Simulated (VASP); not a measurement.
Write the native input for VASP 6.6.1 that does the following.

```yaml
Task: single point
Functional: PBE
Potentials_or_basis: VASP PAW PBE potentials, release 64 (Tb_3, Y_sv, Pb_d), 4f in core
Cutoff: 500 eV
k_mesh: 3 × 3 × 3
Occupations: gaussian, width 0.2 eV
Spin: no spin polarisation
Dipole_correction: no
Further_INCAR_settings: ALGO = Normal; EDIFF = 1e-06; NBANDS = 63
```

The structure of Tb3YPb lies in POSCAR:

```
Tb3YPb
1.0
    8.1155318548      0.0000000033      0.0000000000
   -4.0577659303      7.0282567498      0.0000000000
    0.0000000000      0.0000000000      5.7409278161
Tb Y Pb
6 2 2
Direct
    0.2035436735      0.4070873469      0.2500000000
    0.7964563265      0.2035436735      0.7500000000
    0.4070873469      0.2035436735      0.7500000000
    0.5929126531      0.7964563265      0.2500000000
    0.2035436735      0.7964563265      0.2500000000
    0.7964563265      0.5929126531      0.7500000000
    0.0000000000      0.0000000000      0.0000000000
    0.0000000000      0.0000000000      0.5000000000
    0.6666666667      0.3333333333      0.2500000000
    0.3333333333      0.6666666667      0.7500000000
```

The cell was generated, and may not be a known phase.

The input as run:

INCAR

```
SYSTEM = Tb3YPb
PREC = Accurate
ENCUT = 500
EDIFF = 1E-6
ISMEAR = 0
SIGMA = 0.2
LREAL = .FALSE.
LASPH = .TRUE.
NELM = 200
ALGO = Normal
ISIF = 2
LWAVE = .FALSE.
LCHARG = .FALSE.
GGA = PE
NBANDS = 63
GGA_COMPAT = .FALSE.
LMAXMIX = 6
```

KPOINTS

```
Automatic mesh
0
G
  3 3 3
  0 0 0
```

Potentials or basis: VASP PAW PBE potentials, release 64 (Tb_3, Y_sv, Pb_d), 4f in core.

Run with:

```sh
$ cat potpaw_PBE.64/Tb_3/POTCAR potpaw_PBE.64/Y_sv/POTCAR potpaw_PBE.64/Pb_d/POTCAR > POTCAR
$ mpirun -np 1 vasp_std > vasp.out
```

It gave:

```
Pressure               : 0.6 GPa
Largest force          : 0.016 eV/Å
Band gap on the k mesh : zero (bands 52 and 53 overlap by 0.22 eV)
```

Caveat: the k points lie up to 0.36 Å⁻¹ apart; spin-orbit coupling is left out, which moves the levels of the heavy elements; the 4f electrons are frozen in the core, so they carry no moment and show no levels.

Run time: 4.5 min on 1 thread of Intel(R) Xeon(R) 6975P-C (Granite Rapids), on a shared host, peak memory 0.45 GiB.
